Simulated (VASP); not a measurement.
Write the native input for VASP 6.6.1 that does the following.

* Task: single point
* Functional: LDA
* Potentials or basis: VASP PAW LDA potentials, release 64 (Rb_sv, V_sv, F)
* Cutoff: 520 eV
* k mesh: 5 × 5 × 5
* Occupations: gaussian, width 0.05 eV
* Spin: no spin polarisation
* Hubbard terms: V d U = 4.0 eV
* Dipole correction: no
* Further INCAR settings: ALGO = Normal; EDIFF = 1e-06; NBANDS = 30

The structure of RbVF3 lies in POSCAR:

```
RbVF3
1.0
    4.1819996800      0.0000000000      0.0000000000
    0.0000000000      4.1819996800      0.0000000000
    0.0000000000      0.0000000000      4.1819996800
Rb V F
1 1 3
Direct
    0.0000000000      0.0000000000      0.0000000000
    0.5000000000      0.5000000000      0.5000000000
    0.5000000000      0.5000000000      0.0000000000
    0.0000000000      0.5000000000      0.5000000000
    0.5000000000      0.0000000000      0.5000000000
```

These files were run (other wordings do the same):

INCAR

```
  PREC = Accurate
  ENCUT = 520
  EDIFF = 1E-6
  ISMEAR = 0
  SIGMA = 0.05
  LREAL = F
  LASPH = T
  NELM = 150
  ALGO = Normal
  ISIF = 2
  LWAVE = F
  LCHARG = F
  LMAXMIX = 4
  LDAU = T
  LDAUTYPE = 2
  LDAUL = -1 2 -1
  LDAUU = 0 4 0
  LDAUJ = 0 0 0
  LDAUPRINT = 1
  NBANDS = 30
```

KPOINTS

```
Automatic mesh
0
Gamma
  5 5 5
```

Potentials or basis: VASP PAW LDA potentials, release 64 (Rb_sv, V_sv, F).

The run is started by

```sh
$ cat potpaw_LDA.64/Rb_sv/POTCAR potpaw_LDA.64/V_sv/POTCAR potpaw_LDA.64/F/POTCAR > POTCAR
$ mpirun -np 1 vasp_std > vasp.out
```

It gave:

The pressure is -7.4 GPa and the band gap on the k mesh is zero (an odd number of electrons rules out a gap without spin polarisation).

Caveat: the cell stands under tension; an odd number of electrons without spin polarisation forces a metal; a magnetic or distorted state may lie lower; the run has no spin polarisation; U without spin polarisation on a metal has little footing.

Run time: 24 s on 1 thread of Intel Xeon 8259CL, with other jobs on the host, peak memory 0.16 GiB.
